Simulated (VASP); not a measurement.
# Cd16Te16O (a cell with a defect) in VASP: notebook

The runs below take Cd16Te16O (a cell with a defect) through single point, with PBE.

Program: VASP 6.6.1. These are calculated values, not measurements. Logs are shortened: lines on timing, memory, paths and dates and some standing lists are left out, and cuts for length are marked.

### 1 The cell of the first run

The cell holds a defect, 33 atoms: a = 11.356 Å, b = 11.356 Å, c = 11.356 Å, α = 109.47°, β = 109.47°, γ = 109.47°.

### 2 Single point, PBE

Contents of INCAR:

```
SYSTEM = Cd16Te16O
PREC     = Accurate       ! precision mode
ENCUT    = 520            ! plane-wave cutoff, eV
EDIFF    = 1E-6           ! SCF threshold, eV
ISMEAR   = -1             ! smearing method
SIGMA    = 0.01           ! smearing width, eV
LREAL    = Auto         
LASPH    = .True.         ! aspherical terms in the spheres
NELM     = 120            ! most SCF steps
ALGO     = Normal         ! electronic algorithm
ISIF     = 2              ! what is computed and relaxed
LWAVE    = .False.        ! write WAVECAR
LCHARG   = .False.        ! write CHGCAR
GGA      = PE             ! functional
NELECT   = 296.0        
NBANDS   = 169            ! bands
GGA_COMPAT= .False.
```

Contents of KPOINTS:

```
Automatic mesh
0
Gamma
  1 1 1
  0.25 0.25 0.25
```

Contents of POSCAR:

```
Cd16Te16O
1.0
   -6.5562488700      6.5562488700     -6.5562488700
    6.5562488700      6.5562488700      6.5562488700
    6.5562488700     -6.5562488700     -6.5562488700
Cd Te O
16 16 1
Direct
    0.0124558267      0.0083214504      0.0195529490
   -0.0707782772      0.1768190200      0.6781195449
    0.0113134052      0.5018510684      0.4997751100
    0.0166763041      0.7444788318      0.2494700144
    0.2639809035      0.0096811456      0.7660376535
    0.2538003107      0.2590242582      0.4996761967
    0.3042920639      0.5512884077      0.2143836404
    0.2868818798      0.7256883615      0.0173276674
    0.4931930688      0.0037205726      0.4972035938
    0.4968760437      0.2635439920      0.2496198714
    0.4787782713      0.5340668223      0.0175890974
    0.5019266451      0.7496312446      0.7460523688
    0.7133531830     -0.0391720945      0.2328056836
    0.7606476049      0.2602520944      0.0196501845
    0.7620326194      0.5122000501      0.7661785877
    0.7551035811      0.7403677920      0.4960896947
   -0.0008340898     -0.0155643878      0.7531934187
   -0.0180290594      0.2298490387      0.4685454382
    0.0310310063      0.5024167882      0.2546052679
    0.0263123020      0.7563101399      0.0067543958
    0.2489412059      0.0066606685      0.5073475040
    0.2549440287      0.2785900194      0.2545620267
    0.1741978565      0.4214766027     -0.0868394430
    0.2576650968      0.7525820935      0.7603680243
    0.4963235936      0.0185666381      0.2546829038
    0.5084961792      0.2736083598      0.0069166075
    0.5047605827      0.5053012882      0.7602574428
    0.5141857893      0.7620786061      0.5060131282
    0.7502003200     -0.0020673407      0.0033000578
    0.7373433492      0.2475127977      0.7536387190
    0.7587675664      0.4965940227      0.5072225088
    0.7717332121      0.7441360291      0.2545633995
    0.4541995063      0.7009650017      0.1655652526
```

Potentials or basis: VASP PAW PBE potentials, release 64 (Cd, Te, O).

Started as:

```
> cat potpaw_PBE.64/Cd/POTCAR potpaw_PBE.64/Te/POTCAR potpaw_PBE.64/O/POTCAR > POTCAR
> mpirun -np 1 vasp_std > vasp.out
```

OUTCAR:

```text
SYSTEM = Cd16Te16O
   PREC = Accurate
   ENCUT = 520
   EDIFF = 1E-6
   ISMEAR = -1
   LREAL = Auto
   LASPH = .True.
   NELM = 120
   ISIF = 2
   GGA = PE
   NELECT = 296.0

 ion  position               nearest neighbor table
   1  0.012  0.008  0.020-  22 2.85  20 2.88  29 2.88  17 2.89
   2  0.929  0.177  0.678-  23 2.75  18 2.84  17 2.84  30 2.84
   3  0.011  0.502  0.500-  19 2.87  24 2.87  18 2.88  31 2.88
   4  0.017  0.744  0.249-  32 2.80  19 2.83  20 2.84  21 2.86
   5  0.264  0.010  0.766-  26 2.85  17 2.87  21 2.87  24 2.87
   6  0.254  0.259  0.500-  22 2.87  27 2.87  18 2.88  21 2.88
   7  0.304  0.551  0.214-  33 2.33  23 2.81  28 2.83  22 3.17  19 3.18  11 3.45   8 3.45
   8  0.287  0.726  0.017-  33 2.25  23 2.88  25 2.91  24 2.96  20 3.06   7 3.45  11 3.56
   9  0.493  0.004  0.497-  30 2.82  21 2.82  25 2.83  28 2.86
  10  0.497  0.264  0.250-  25 2.80  22 2.83  26 2.84  31 2.86
  11  0.479  0.534  0.018-  33 2.24  23 2.88  32 2.91  27 2.96  26 3.05   7 3.45   8 3.56
  12  0.502  0.750  0.746-  28 2.82  27 2.84  24 2.84  29 2.86
  13  0.713  0.961  0.233-  32 2.82  25 2.82  29 2.91  18 2.95
  14  0.761  0.260  0.020-  19 2.85  26 2.88  29 2.88  30 2.89
  15  0.762  0.512  0.766-  20 2.84  31 2.87  27 2.87  30 2.87
  16  0.755  0.740  0.496-  17 2.82  32 2.82  31 2.83  28 2.86
  17  0.999  0.984  0.753-  16 2.82   2 2.84   5 2.87   1 2.89
[... 13 lines left out ...]
  31  0.759  0.497  0.507-  16 2.83  10 2.86  15 2.87   3 2.88
  32  0.772  0.744  0.255-   4 2.80  13 2.82  16 2.82  11 2.91
  33  0.454  0.701  0.166-  11 2.24   8 2.25   7 2.33

  LATTYP: Found a body centered cubic cell.
 ALAT       =    13.1124977400

  Lattice vectors:

 A1 = (  -6.5562488700,   6.5562488700,  -6.5562488700)
 A2 = (   6.5562488700,   6.5562488700,   6.5562488700)
 A3 = (   6.5562488700,  -6.5562488700,  -6.5562488700)

Analysis of symmetry for initial positions (statically):
=====================================================================
 Subroutine PRICEL returns:
 Original cell was already a primitive cell.

 Routine SETGRP: Setting up the symmetry group for a
 body centered cubic supercell.

 Subroutine GETGRP returns: Found  1 space group operations
 (whereof  1 operations were pure point group operations)
 out of a pool of 48 trial point group operations.

The static configuration has the point symmetry C_1 .

Analysis of symmetry for dynamics (positions and initial velocities):
=====================================================================
 Subroutine PRICEL returns:
 Original cell was already a primitive cell.

 Routine SETGRP: Setting up the symmetry group for a
 body centered cubic supercell.

 Subroutine GETGRP returns: Found  1 space group operations
 (whereof  1 operations were pure point group operations)
 out of a pool of 48 trial point group operations.

The dynamic configuration has the point symmetry C_1 .

 Subroutine INISYM returns: Found  1 space group operations
 (whereof  1 operations are pure point group operations),
 and found     1 'primitive' translations

----------------------------------------------------------------------------------------

                                     Primitive cell

  volume of cell :    1127.2657

  direct lattice vectors                    reciprocal lattice vectors
    -6.556248870  6.556248870 -6.556248870     0.000000000  0.076263121 -0.076263121
     6.556248870  6.556248870  6.556248870     0.076263121  0.076263121  0.000000000
     6.556248870 -6.556248870 -6.556248870     0.076263121  0.000000000 -0.076263121

  length of vectors
    11.355756150 11.355756150 11.355756150     0.107852340  0.107852340  0.107852340

  position of ions in fractional coordinates (direct lattice)
     0.012455827  0.008321450  0.019552949
     0.929221723  0.176819020  0.678119545
     0.011313405  0.501851068  0.499775110
     0.016676304  0.744478832  0.249470014
     0.263980903  0.009681146  0.766037653
     0.253800311  0.259024258  0.499676197
[... 25 lines left out ...]
     0.771733212  0.744136029  0.254563400
     0.454199506  0.700965002  0.165565253

  ion indices of the primitive-cell ions
   primitive index   ion index
                 1           1
                 2           2
                 3           3
                 4           4
                 5           5
                 6           6
[... 25 lines left out ...]
                32          32
                33          33

----------------------------------------------------------------------------------------

 KPOINTS: Automatic mesh

Automatic generation of k-mesh.
 Grid dimensions read from file:
 generate k-points for:    1    1    1

 Generating k-lattice:

  Cartesian coordinates                     Fractional coordinates (reciprocal lattice)
     0.000000000  0.076263121 -0.076263121     1.000000000  0.000000000  0.000000000
     0.076263121  0.076263121  0.000000000     0.000000000  1.000000000  0.000000000
     0.076263121  0.000000000 -0.076263121     0.000000000  0.000000000  1.000000000

  Length of vectors
     0.107852340  0.107852340  0.107852340

  Shift w.r.t. Gamma in fractional coordinates (k-lattice)
     0.250000000  0.250000000  0.250000000

 Subroutine IBZKPT returns following result:
 ===========================================

 Found      1 irreducible k-points:

 Following reciprocal coordinates:
            Coordinates               Weight
  0.250000  0.250000  0.250000      2.000000
   k-points           NKPTS =      1   k-points in BZ     NKDIM =      1   number of bands    NBANDS=    169
   number of dos      NEDOS =    301   number of ions     NIONS =     33
   total plane-waves  NPLWV = 592704
   dimension x,y,z NGX =    84 NGY =   84 NGZ =   84
   dimension x,y,z NGXF=   168 NGYF=  168 NGZF=  168
   ions per type =              16  16   1
   NGX,Y,Z   is equivalent  to a cutoff of  12.30, 12.30, 12.30 a.u.
   NGXF,Y,Z  is equivalent  to a cutoff of  24.59, 24.59, 24.59 a.u.
 SYSTEM =  Cd16Te16O
   PREC   = accura    normal or accurate (medium, high low for compatibility)
   ISTART =      0    job   : 0-new  1-cont  2-samecut
   ICHARG =      2    charge: 1-file 2-atom 10-const
   ISPIN  =      1    spin polarized calculation?
   LNONCOLLINEAR =      F non collinear calculations
   LSORBIT =      F    spin-orbit coupling
   LASPH  =      T    aspherical Exc in radial PAW
   ENCUT  =  520.0 eV  38.22 Ry    6.18 a.u.  21.11 21.11 21.11*2*pi/ulx,y,z
   NELM   =    120;   NELMIN=  2; NELMDL= -5     # of ELM steps
   EDIFF  = 0.1E-05   stopping-criterion for ELM
   LREAL  =      T    real-space projection
   EDIFFG = 0.1E-04   stopping-criterion for IOM
   NSW    =      0    number of steps for IOM
   IBRION =     -1    ionic relax: 0-MD 1-quasi-New 2-CG
   NFREE  =      0    steps in history (QN), initial steepest desc. (CG)
   ISIF   =      2    stress and relaxation
   ISYM   =      2    0-nonsym 1-usesym 2-fastsym
   POTIM  = 0.5000    time-step for ionic-motion
   TEBEG  =    0.0;   TEEND  =   0.0 temperature during run
   PSTRESS=    0.0 pullay stress
   NELECT =     296.0000    total number of electrons
   NUPDOWN=      -1.0000    fix difference up-down
   EMIN   =  10.00;   EMAX   =-10.00  energy-range for DOS
   EFERMI =   0.00;   METHOD = LEGACY
   ISMEAR =    -1;   SIGMA  =   0.01  broadening in eV -4-tet -1-fermi 0-gaus
   EFERMI_NEDOS =   21; number of points for ismear=-14 and -15
   IALGO  =     38    algorithm
   IMIX   =      4    mixing-type and parameters
     AMIX     =   0.40;   BMIX     =  1.00
     AMIX_MAG =   1.60;   BMIX_MAG =  1.00
  volume/ion in A,a.u.               =      34.16       230.52
  Fermi-wavevector in a.u.,A,eV,Ry     =   1.048327  1.981050 14.952651  1.098989
  Thomas-Fermi vector in A             =   2.183244
   LORBIT       =      0    0 simple, 1 ext, 2 COOP (PROOUT), +10 PAW based schemes
   GGA     = PE    functional components
   LHFCALC =     F    Hartree Fock is set to
   AEXX    =    0.0000 exact exchange contribution
   IVDW    =     0    specifies the selected vdW correction
   LEPSILON=     F    determine dielectric tensor
   LRPA    =     F    only Hartree local field effects (RPA)
 non-spin polarized calculation
  energy-cutoff  :      520.00
  volume of cell :     1127.27
 maximum number of plane-waves:     30284
 NGX is ok and might be reduce to    84
   NGX = 43   NGY = 43   NGZ = 43

 number of electron     296.0000004 magnetization

 Free energy of the ion-electron system (eV)
  ---------------------------------------------------
  ext. energy  EPLUGINS =         0.00000000
  ---------------------------------------------------
  free energy    TOTEN  =       -74.51277974 eV

  energy without entropy =      -74.51277974  energy(sigma->0) =      -74.51277974

 E-fermi :   2.6524     XC(G=0):  -8.5582

 val. band max:        2.3574719495   @ k =   0.2500   0.2500   0.2500
 cond. band min:       3.8474629693   @ k =   0.2500   0.2500   0.2500
 fundamental gap:      1.4899910198
 Fermi energy:         2.6524303025

 k-point     1 :       0.2500    0.2500    0.2500
  band No.  band energies     occupation
      1     -13.8176      2.00000
      2      -8.7068      2.00000
      3      -8.6658      2.00000
      4      -8.6474      2.00000
      5      -8.6106      2.00000
      6      -8.4841      2.00000
[... 152 lines left out ...]
    159       5.0221      0.00000
    160       5.0448      0.00000
 [bands above 160 left out]

------------------------ aborting loop because EDIFF is reached ----------------------------------------

  FORCE on cell =-STRESS in cart. coord.  units (eV):
  Direction    XX          YY          ZZ          XY          YZ          ZX
  --------------------------------------------------------------------------------------
  -------------------------------------------------------------------------------------
  Total       22.6763213     21.2346519     22.6678270      3.2787552     -3.3467426     -2.1081058
  in kB       32.2297473     30.1807095     32.2176745      4.6600792     -4.7567094     -2.9962407
  external PRESSURE =      31.5427104 kB  Pullay stress =       0.0000000 kB

 VOLUME and BASIS-vectors are now :
 -----------------------------------------------------------------------------
  energy-cutoff  :      520.00
  volume of cell :     1127.27
      direct lattice vectors                 reciprocal lattice vectors
    -6.556248870  6.556248870 -6.556248870     0.000000000  0.076263121 -0.076263121
     6.556248870  6.556248870  6.556248870     0.076263121  0.076263121  0.000000000
     6.556248870 -6.556248870 -6.556248870     0.076263121  0.000000000 -0.076263121

 POSITION                                       TOTAL-FORCE (eV/Angst)
 -----------------------------------------------------------------------------------
      0.10109      0.00803     -0.15530        -0.004739     -0.002378     -0.001172
     -0.48702      2.80556     -9.37886        -0.002731     -0.005588      0.003101
      6.49274      0.08778     -0.06056         0.000020     -0.003354      0.007464
      6.40724      3.35473      3.13607         0.007178     -0.005478      0.002281
      3.35508     -3.22814     -6.68959         0.002762      0.003942      0.000927
      3.31025      0.08620     -3.24175        -0.005860     -0.000425     -0.002103
[... 25 lines left out ...]
      1.48805      8.26943     -1.84992        -0.008295     -0.004002     -0.013340
      2.70334      6.48806      0.53237         0.060726      0.054158     -0.038913
 -----------------------------------------------------------------------------------
    total drift:                               -0.013543     -0.003879     -0.007373

  FREE ENERGIE OF THE ION-ELECTRON SYSTEM (eV)
  ---------------------------------------------------
  free  energy   TOTEN  =       -74.5127797377 eV

  energy  without entropy=      -74.5127797377  energy(sigma->0) =      -74.51277974
```

Run time: 13 min. Hardware: 1 thread of Oxide Virtual Turin-like, shared host; peak memory 1.1 GiB.

Results:

| Property | Result |
| --- | --- |
| Free energy | -74.5128 eV |
| Largest force | 0.090 eV/Å |

Forces on the atoms (eV/Å):
```
Cd  -0.005 -0.002 -0.001
Cd  -0.003 -0.006  0.003
Cd   0.000 -0.003  0.007
Cd   0.007 -0.005  0.002
Cd   0.003  0.004  0.001
Cd  -0.006  0.000 -0.002
Cd   0.012 -0.054 -0.006
Cd   0.009  0.006  0.058
Cd  -0.003  0.003  0.008
Cd  -0.001 -0.005 -0.003
Cd  -0.076  0.009 -0.006
Cd   0.002 -0.002 -0.001
Cd  -0.004  0.012  0.002
Cd   0.000 -0.002  0.003
Cd  -0.001  0.003 -0.004
Cd  -0.004  0.006 -0.004
Te  -0.002 -0.004 -0.008
Te  -0.005 -0.001  0.005
Te  -0.012  0.011 -0.015
Te  -0.003  0.012 -0.003
Te   0.003 -0.002  0.001
Te   0.014  0.005  0.009
Te  -0.012 -0.019  0.011
Te   0.007 -0.007 -0.006
Te   0.011 -0.005  0.009
Te   0.002  0.010  0.008
Te   0.010 -0.007 -0.009
Te  -0.003  0.002  0.000
Te   0.004 -0.003 -0.006
Te   0.009 -0.002 -0.001
Te  -0.006 -0.003  0.002
Te  -0.008 -0.004 -0.013
O    0.061  0.054 -0.039
```

Caveat: the k points lie up to 0.68 Å⁻¹ apart; the cell carries a net charge on a neutralising background, which shifts energy and pressure; the cell is charged against a uniform background, so pressure and absolute levels hang on convention; spin-orbit coupling is left out, which moves the levels of the heavy elements.

(Continued in part 2 of 2.)
